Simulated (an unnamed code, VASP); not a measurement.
**Sb in VASP and in the unnamed code**

The input INCAR:

```
  PREC = Accurate
  ENCUT = 520
  EDIFF = 1E-6
  ISMEAR = -1
  SIGMA = 0.1
  LREAL = False
  LASPH = True
  NELM = 100
  ALGO = Normal
  ISIF = 2
  LWAVE = False
  LCHARG = True
  GGA = RP
  LELF = True
  LVHAR = True
  NBANDS = 12
```

File KPOINTS:

```
Automatic mesh
0
Gamma
  14 14 14
```

The input POSCAR:

```
Sb
1.0
    2.1997792159      1.2700431225      3.9825479832
   -2.1997792159      1.2700431225      3.9825479832
    0.0000000000     -2.5400862449      3.9825479832
Sb
2
Direct
    0.2303412899      0.2303412899      0.2303412899
    0.7696587101      0.7696587101      0.7696587101
```

Input for the unnamed code:

```yaml
crystal:
  lattice:
    - [2.1997792159, 1.2700431225, 3.9825479832]
    - [-2.1997792159, 1.2700431225, 3.9825479832]
    - [0.0, -2.5400862449, 3.9825479832]
  atoms:
    - { symbol: Sb, position: [0.2303412899, 0.2303412899, 0.2303412899] }
    - { symbol: Sb, position: [0.7696587101, 0.7696587101, 0.7696587101] }
hamiltonian:
  xc: rpbe
  pseudopotentials:
    kind: paw
    paw:
      Sb: "pseudopotentials/Sb.paw"
basis:
  ecutwfc: 420
  fft_grid_basis: typed
kpoints:
  mp_grid: { grid: [14, 14, 14], shift: [0, 0, 0] }
magnetization:
  spin_polarized: false
scf:
  occupations: { method: fermi_dirac, width: 0.1 }
output:
  stress: true
```

Alike in both runs: task single point; functional RPBE; k mesh 14 × 14 × 14; occupations fermi-dirac, width 0.1 eV; no spin polarisation.

|  | VASP | unnamed code |
| --- | --- | --- |
| version | VASP 6.6.1 | unnamed code |
| potentials or method | VASP PAW PBE potentials, release 64 (Sb) | plane waves (420 eV) with PAW, scalar-relativistic |
| plane-wave cutoff (eV) | 520 | 420 |
| valence electrons in the cell | 10 | 30 |

```tsv
	VASP	unnamed code	unnamed code less VASP
pressure (GPa)	0.0	0.0	0.00
traceless stress, the component that is largest in VASP (GPa)	0.04	0.06	+0.019
```

VASP's potentials were made for PBE, not for RPBE. VASP's potentials hold 10 valence electrons a cell and the unnamed code's 30, so a difference there can come from the potentials and not from the codes.

Spin-orbit coupling is off throughout.
